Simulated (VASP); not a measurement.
Set up this calculation in VASP 6.6.1, as the native input.

```
Task                   : relaxation of cell and atoms
Functional             : PBEsol
Potentials or basis    : VASP PAW PBE potentials, release 64 (Ti_sv, Co)
Cutoff                 : 600 eV
k mesh                 : 14 × 14 × 14
Occupations            : gaussian, width 0.1 eV
Spin                   : collinear spin, ferromagnetic start
Starting moments       : [0.0, 0.27] μB
Dipole correction      : no
Further INCAR settings : ALGO = Fast; EDIFF = 1e-06; IBRION = 2; EDIFFG = -0.005; NSW = 100; ISIF = 3
```

The structure of TiCo lies in POSCAR:

```
TiCo
1.0
    2.9337615303      0.0000000000      0.0000000000
    0.0000000000      2.9337615303      0.0000000000
    0.0000000000      0.0000000000      2.9337615303
Ti Co
1 1
Direct
    0.0000000000      0.0000000000      0.0000000000
    0.5000000000      0.5000000000      0.5000000000
```

The input as run:

INCAR

```
SYSTEM = TiCo
PREC = Accurate
ENCUT = 600
EDIFF = 1E-6
ISMEAR = 0
SIGMA = 0.1
LREAL = .FALSE.
LASPH = .TRUE.
NELM = 150
ALGO = Fast
ISIF = 3
LWAVE = .FALSE.
LCHARG = .FALSE.
ISPIN = 2
MAGMOM = 0 0.27
LORBIT = 11
LMAXMIX = 4
GGA = PS
IBRION = 2
NSW = 100
EDIFFG = -0.005
```

KPOINTS

```
regular mesh
0
G
  14 14 14
  0 0 0
```

Potentials or basis: VASP PAW PBE potentials, release 64 (Ti_sv, Co).

Run with:

```console
$ cat potpaw_PBE.64/Ti_sv/POTCAR potpaw_PBE.64/Co/POTCAR > POTCAR
$ mpirun -np 1 vasp_std > vasp.out
```

It gave:

| Item | Value |
| --- | --- |
| Relaxed volume | 12.63 Å³/atom |
| Relaxed cell | a = 2.934 Å, b = 2.934 Å, c = 2.934 Å, α = 90.00°, β = 90.00°, γ = 90.00° |
| Space group after relaxing (to 0.1 Å) | Pm-3m (No. 221) |
| Energy gained by relaxing | 0.0 meV/atom |
| Ionic steps | 5 |
| Pressure after relaxing | 0.0 GPa |
| Net moment | 0.56 μB per cell |
| Site moments | Ti -0.01; Co +0.59 μB |
| Valence electrons inside the program's atomic spheres | Ti 10.37; Co 8.39 |

Caveat: the PAW data sets were made with another functional, which shifts forces and pressure a little.

Wall time 2 min on 1 thread of Intel(R) Xeon(R) 6975P-C (Granite Rapids) (shared host), peak memory 0.23 GiB.
